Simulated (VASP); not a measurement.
# Te2Mo in VASP: relaxation of the atoms with PBE+D3(BJ)

Aim: the relaxation of the atoms of Te2Mo with PBE+D3(BJ).

Program: VASP 6.6.1. These are calculated values, not measurements. Logs are shortened: lines on timing, memory, paths and dates and some standing lists are left out, and cuts for length are marked.

**1. The cell of the first run**

The cell holds a slab with vacuum, 3 atoms: a = 3.434 Å, b = 3.434 Å, c = 33.270 Å, α = 90.00°, β = 90.00°, γ = 120.00°.

**2. Relaxation of the atoms, PBE+D3(BJ) (biaxial strain -0.020)**

INCAR reads:

```
SYSTEM = Te2Mo
PREC = Accurate ; ENCUT = 520
EDIFF = 1E-6 ; ISMEAR = 0
SIGMA = 0.02 ; LREAL = .FALSE.
LASPH = .TRUE. ; NELM = 80
ALGO = Normal ; ISIF = 2
LWAVE = .FALSE. ; LCHARG = .FALSE.
LDIPOL = .TRUE. ; IDIPOL = 3
DIPOL = 0.5 0.5 0.500 ; GGA = PE
IVDW = 12 ; IBRION = 2
NSW = 60 ; EDIFFG = -0.01
```

KPOINTS reads:

```
Automatic mesh
0
G
  12 12 1
  0 0 0
```

POSCAR reads:

```
Te2Mo
1.0
    3.4338143497      0.0000000000      0.0000000000
   -1.7169071749      2.9737704587      0.0000000000
    0.0000000000      0.0000000000     33.2702079551
Te Mo
2 1
Direct
    0.3333333333      0.6666666667      0.4453878238
    0.3333333333      0.6666666667      0.5546121762
    0.6666666667      0.3333333333      0.5000000000
```

Potentials or basis: VASP PAW PBE potentials, release 64 (Te, Mo_sv).

Run with:

```console
cat potpaw_PBE.64/Te/POTCAR potpaw_PBE.64/Mo_sv/POTCAR > POTCAR
mpirun -np 1 vasp_std > vasp.out
```

OUTCAR:

```text
SYSTEM = Te2Mo
   PREC = Accurate
   ENCUT = 520
   EDIFF = 1E-6
   ISMEAR = 0
   LREAL = .FALSE.
   LASPH = .TRUE.
   NELM = 80
   ISIF = 2
   GGA = PE
   IVDW = 12
   IBRION = 2
   NSW = 60
   EDIFFG = -0.01
 IVDW          = 12

 ion  position               nearest neighbor table
   1  0.333  0.667  0.445-   3 2.69   3 2.69   3 2.69   2 3.63
   2  0.333  0.667  0.555-   3 2.69   3 2.69   3 2.69   1 3.63
   3  0.667  0.333  0.500-   1 2.69   2 2.69   1 2.69   2 2.69   1 2.69   2 2.69

  LATTYP: Found a hexagonal cell.
 ALAT       =     3.4338143497
 C/A-ratio  =     9.6889943855

  Lattice vectors:

 A1 = (   3.4338143497,   0.0000000000,   0.0000000000)
 A2 = (  -1.7169071749,   2.9737704587,   0.0000000000)
 A3 = (   0.0000000000,   0.0000000000,  33.2702079551)

Analysis of symmetry for initial positions (statically):
=====================================================================
 Subroutine PRICEL returns:
 Original cell was already a primitive cell.

 Routine SETGRP: Setting up the symmetry group for a
 hexagonal supercell.

 Subroutine GETGRP returns: Found 12 space group operations
 (whereof 12 operations were pure point group operations)
 out of a pool of 24 trial point group operations.

The static configuration has the point symmetry D_3h.

Analysis of symmetry for dynamics (positions and initial velocities):
=====================================================================
 Subroutine PRICEL returns:
 Original cell was already a primitive cell.

 Routine SETGRP: Setting up the symmetry group for a
 hexagonal supercell.

 Subroutine GETGRP returns: Found 12 space group operations
 (whereof 12 operations were pure point group operations)
 out of a pool of 24 trial point group operations.

The dynamic configuration has the point symmetry D_3h.

 Subroutine INISYM returns: Found 12 space group operations
 (whereof 12 operations are pure point group operations),
 and found     1 'primitive' translations

----------------------------------------------------------------------------------------

                                     Primitive cell

  volume of cell :     339.7346

  direct lattice vectors                    reciprocal lattice vectors
     3.433814350  0.000000000  0.000000000     0.291221335  0.168136716  0.000000000
    -1.716907175  2.973770459  0.000000000     0.000000000  0.336273433  0.000000000
     0.000000000  0.000000000 33.270207955     0.000000000  0.000000000  0.030056921

  length of vectors
     3.433814350  3.433814350 33.270207955     0.336273433  0.336273433  0.030056921

  position of ions in fractional coordinates (direct lattice)
     0.333333333  0.666666667  0.445387824
     0.333333333  0.666666667  0.554612176
     0.666666667  0.333333333  0.500000000

  ion indices of the primitive-cell ions
   primitive index   ion index
                 1           1
                 2           2
                 3           3

----------------------------------------------------------------------------------------

 KPOINTS: Automatic mesh

Automatic generation of k-mesh.
 Grid dimensions read from file:
 generate k-points for:   12   12    1

 Generating k-lattice:

  Cartesian coordinates                     Fractional coordinates (reciprocal lattice)
     0.024268445  0.014011393  0.000000000     0.083333333  0.000000000  0.000000000
     0.000000000  0.028022786  0.000000000     0.000000000  0.083333333  0.000000000
     0.000000000  0.000000000  0.030056921     0.000000000  0.000000000  1.000000000

  Length of vectors
     0.028022786  0.028022786  0.030056921

  Shift w.r.t. Gamma in fractional coordinates (k-lattice)
     0.000000000  0.000000000  0.000000000

 Subroutine IBZKPT returns following result:
 ===========================================

 Found     19 irreducible k-points:

 Following reciprocal coordinates:
            Coordinates               Weight
  0.000000  0.000000  0.000000      1.000000
  0.083333  0.000000  0.000000      6.000000
  0.166667 -0.000000  0.000000      6.000000
  0.250000  0.000000  0.000000      6.000000
  0.333333 -0.000000  0.000000      6.000000
  0.416667 -0.000000  0.000000      6.000000
[... 11 lines left out ...]
  0.333333  0.250000  0.000000     12.000000
  0.333333  0.333333  0.000000      2.000000
   k-points           NKPTS =     19   k-points in BZ     NKDIM =     19   number of bands    NBANDS=     17
   number of dos      NEDOS =    301   number of ions     NIONS =      3
   total plane-waves  NPLWV = 196000
   dimension x,y,z NGX =    28 NGY =   28 NGZ =  250
   dimension x,y,z NGXF=    56 NGYF=   56 NGZF=  500
   ions per type =               2   1
   NGX,Y,Z   is equivalent  to a cutoff of  13.56, 13.56, 12.49 a.u.
   NGXF,Y,Z  is equivalent  to a cutoff of  27.11, 27.11, 24.98 a.u.
 SYSTEM =  Te2Mo
   PREC   = accura    normal or accurate (medium, high low for compatibility)
   ISTART =      0    job   : 0-new  1-cont  2-samecut
   ICHARG =      2    charge: 1-file 2-atom 10-const
   ISPIN  =      1    spin polarized calculation?
   LNONCOLLINEAR =      F non collinear calculations
   LSORBIT =      F    spin-orbit coupling
   LASPH  =      T    aspherical Exc in radial PAW
   ENCUT  =  520.0 eV  38.22 Ry    6.18 a.u.   6.38  6.38 61.86*2*pi/ulx,y,z
   NELM   =     80;   NELMIN=  2; NELMDL= -5     # of ELM steps
   EDIFF  = 0.1E-05   stopping-criterion for ELM
   LREAL  =      F    real-space projection
   EDIFFG = -.1E-01   stopping-criterion for IOM
   NSW    =     60    number of steps for IOM
   IBRION =      2    ionic relax: 0-MD 1-quasi-New 2-CG
   NFREE  =      1    steps in history (QN), initial steepest desc. (CG)
   ISIF   =      2    stress and relaxation
   ISYM   =      2    0-nonsym 1-usesym 2-fastsym
   POTIM  = 0.5000    time-step for ionic-motion
   TEBEG  =    0.0;   TEEND  =   0.0 temperature during run
   PSTRESS=    0.0 pullay stress
   NELECT =      26.0000    total number of electrons
   NUPDOWN=      -1.0000    fix difference up-down
   EMIN   =  10.00;   EMAX   =-10.00  energy-range for DOS
   EFERMI =   0.00;   METHOD = LEGACY
   ISMEAR =     0;   SIGMA  =   0.02  broadening in eV -4-tet -1-fermi 0-gaus
   EFERMI_NEDOS =   21; number of points for ismear=-14 and -15
   IALGO  =     38    algorithm
   IMIX   =      4    mixing-type and parameters
     AMIX     =   0.40;   BMIX     =  1.00
     AMIX_MAG =   1.60;   BMIX_MAG =  1.00
  volume/ion in A,a.u.               =     113.24       764.21
  Fermi-wavevector in a.u.,A,eV,Ry     =   0.695055  1.313464  6.573000  0.483102
  Thomas-Fermi vector in A             =   1.777721
   LORBIT       =      0    0 simple, 1 ext, 2 COOP (PROOUT), +10 PAW based schemes
   GGA     = PE    functional components
   LHFCALC =     F    Hartree Fock is set to
   AEXX    =    0.0000 exact exchange contribution
   IVDW    =    12    specifies the selected vdW correction
   LEPSILON=     F    determine dielectric tensor
   LRPA    =     F    only Hartree local field effects (RPA)
 conjugate gradient relaxation of ions
 non-spin polarized calculation
 Gauss-broadening in eV      SIGMA  =   0.02
  energy-cutoff  :      520.00
  volume of cell :      339.73
 maximum number of plane-waves:      9229
 NGX is ok and might be reduce to    28

--------------------------------------- Ionic step        1  -------------------------------------------

 number of electron      26.0000001 magnetization

 Free energy of the ion-electron system (eV)
  ---------------------------------------------------
  ext. energy  EPLUGINS =         0.00000000
  ---------------------------------------------------
  free energy    TOTEN  =       -17.91749228 eV

  energy without entropy =      -17.91749228  energy(sigma->0) =      -17.91749228

------------------------ aborting loop because EDIFF is reached ----------------------------------------

 Edisp (eV)   -1.25193

 E8    (eV) :    -0.6090

  FORCE on cell =-STRESS in cart. coord.  units (eV):
  Direction    XX          YY          ZZ          XY          YZ          ZX
  --------------------------------------------------------------------------------------
  -------------------------------------------------------------------------------------
  Total       2.03769     2.03769     1.46029    -0.00000     0.00000     0.00000
  in kB       9.60966     9.60966     6.88669    -0.00000     0.00000     0.00000
  external pressure =        8.70 kB  Pullay stress =        0.00 kB
[... 63 lines left out ...]
  energy  without entropy=      -19.1796431313  energy(sigma->0) =      -19.17964313

--------------------------------------- Ionic step        3  -------------------------------------------

 number of electron      26.0000001 magnetization

 dipolmoment           0.000000      0.000000      0.000000 electrons x Angstroem

 Free energy of the ion-electron system (eV)
  ---------------------------------------------------
  ext. energy  EPLUGINS =         0.00000000
  ---------------------------------------------------
  free energy    TOTEN  =       -17.93714137 eV

  energy without entropy =      -17.93714137  energy(sigma->0) =      -17.93714137

 E-fermi :  -1.8573     XC(G=0):  -2.6359

 val. band max:       -1.9395320017   @ k =   0.3333   0.3333   0.0000
 cond. band min:      -0.7503835542   @ k =   0.1667   0.1667   0.0000
 fundamental gap:      1.1891484475
 Fermi energy:        -1.8572887389

 k-point     1 :       0.0000    0.0000    0.0000
  band No.  band energies     occupation
      1     -62.5523      2.00000
      2     -36.7706      2.00000
      3     -36.5619      2.00000
      4     -36.5619      2.00000
      5     -14.8693      2.00000
      6     -13.9878      2.00000
[... 9 lines left out ...]
     16       1.7572      0.00000
     17       1.7572      0.00000
[... 345 lines left out ...]
      3     -36.6865      2.00000
      4     -36.6681      2.00000
      5     -12.1682      2.00000
      6     -12.0726      2.00000
[... 9 lines left out ...]
     16       0.7853      0.00000
     17       2.3969      0.00000

------------------------ aborting loop because EDIFF is reached ----------------------------------------

 vacuum level on the upper side and lower side of the slab       (xc-potential included)        -0.171        -0.171

 Edisp (eV)   -1.24354

 E8    (eV) :    -0.6045

  FORCE on cell =-STRESS in cart. coord.  units (eV):
  Direction    XX          YY          ZZ          XY          YZ          ZX
  --------------------------------------------------------------------------------------
  -------------------------------------------------------------------------------------
  Total       1.47146     1.47146    -0.03263    -0.00000     0.00000     0.00000
  in kB       6.93936     6.93936    -0.15390    -0.00000     0.00000     0.00000
  external pressure =        4.57 kB  Pullay stress =        0.00 kB
[... 18 lines left out ...]
  FREE ENERGIE OF THE ION-ELECTRON SYSTEM (eV)
  ---------------------------------------------------
  free  energy   TOTEN  =       -19.1806814335 eV

  energy  without entropy=      -19.1806814335  energy(sigma->0) =      -19.18068143

 reached required accuracy - stopping structural energy minimisation

 vacuum level on the upper side and lower side of the slab         2.650         2.650
```

It took 6.2 min on 1 thread of Oxide Virtual Turin-like, shared host; peak memory 0.5 GiB.

What came out:

```yaml
Free_energy: -19.1807 eV
Energy_gained_by_relaxing: 3.8 meV/atom
Ionic_steps: 3
Largest_force_after_relaxing: 0.005 eV/Å
Band_gap_on_the_k_mesh: 1.19 eV (least direct gap 1.37 eV)
Dispersion_energy_per_atom: -0.415 eV
```

Forces on the atoms (eV/Å):
```
Te   0.000  0.000  0.005
Te   0.000  0.000 -0.005
Mo   0.000  0.000  0.000
```

The path:
```
step  energy change (eV)  largest force (eV/Å)  pressure (GPa)
   1              0.0000                0.4053            0.87
   2             -0.0102                0.1222            0.58
   3             -0.0113                0.0054            0.46
```

Final structure:
```
Te Mo
1.0
     3.43381    0.00000    0.00000
    -1.71691    2.97377    0.00000
     0.00000    0.00000   33.27021
Te Mo
2 1
Direct
  0.33333 0.66667 0.44453
  0.33333 0.66667 0.55547
  0.66667 0.33333 0.50000
```

Levels at points of the mesh, in eV from the valence-band top:
| k point | band 10 | band 11 | band 12 | band 13 | band 14 | band 15 | band 16 | band 17 |
| --- | --- | --- | --- | --- | --- | --- | --- | --- |
| (0.00, 0.00, 0.00) | -1.48 | -0.80 | -0.70 | -0.70 | 3.43 | 3.43 | 3.70 | 3.70 |
| (0.50, 0.00, 0.00) | -2.22 | -1.90 | -0.84 | -0.03 | 1.68 | 1.86 | 3.32 | 3.79 |

Caveat: the cell differs from its parent crystal (biaxial strain -0.020); spin-orbit coupling is left out, which moves the levels of the heavy elements.
